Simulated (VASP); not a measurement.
BN:

```
CELL_PARAMETERS angstrom
2.54000 0.00000 0.00000
-1.27000 2.19970 0.00000
0.00000 0.00000 4.20000
ATOMIC_POSITIONS crystal
B 0.33333 0.66667 0.00000
B 0.66667 0.33333 0.50000
N 0.33333 0.66667 0.37700
N 0.66667 0.33333 0.87700
```

```yaml
Program: VASP 6.6.1
Task: relaxation of cell and atoms
Functional: PBE
Potentials_or_basis: VASP PAW PBE potentials, release 64 (B, N)
Cutoff: 600 eV
k_mesh: 12 × 12 × 6
Occupations: gaussian, width 0.02 eV
Spin: no spin polarisation
```

At the start: pressure 6.8 GPa; volume 5.87 Å³/atom.

**Question.** How do energy, volume and symmetry change on relaxing?

**Answer.** Over 8 steps the energy falls by 2.7 meV/atom and the volume is 5.97 Å³/atom (+1.7 %); space group P6_3mc (No. 186, to 0.1 Å) before and after.

Step by step:
| step | energy change (eV) | largest force (eV/Å) | pressure (GPa) | volume (Å³) |
| --- | --- | --- | --- | --- |
| 1 | 0.0000 | 0.2478 | 6.75 | 23.47 |
| 2 | 0.0032 | 0.3290 | -6.72 | 24.32 |
| 3 | -0.0109 | 0.0271 | 0.22 | 23.86 |
| 4 | -0.0109 | 0.0216 | 0.33 | 23.85 |
| 5 | -0.0109 | 0.0257 | -0.11 | 23.88 |
| 6 | -0.0109 | 0.0041 | 0.10 | 23.87 |
| 7 | -0.0109 | 0.0030 | -0.06 | 23.88 |
| 8 | -0.0109 | 0.0002 | 0.00 | 23.87 |

Final structure:
```xyz
4
Lattice="2.5545 0.0000 0.0000 -1.2772 2.2122 0.0000 0.0000 0.0000 4.2243" Properties=species:S:1:pos:R:3 pbc="T T T"
B     0.0000    1.4748    0.0051
B     1.2772    0.7374    2.1172
N     0.0000    1.4748    1.5875
N     1.2772    0.7374    3.6997
```

The PBE cell relaxation behind this (4 atoms in its input) took 60 s of wall time on one MPI rank of Intel Xeon 8481C. The command was `mpirun -np 1 vasp_std > vasp.out`. The host was shared, so the time is rough.
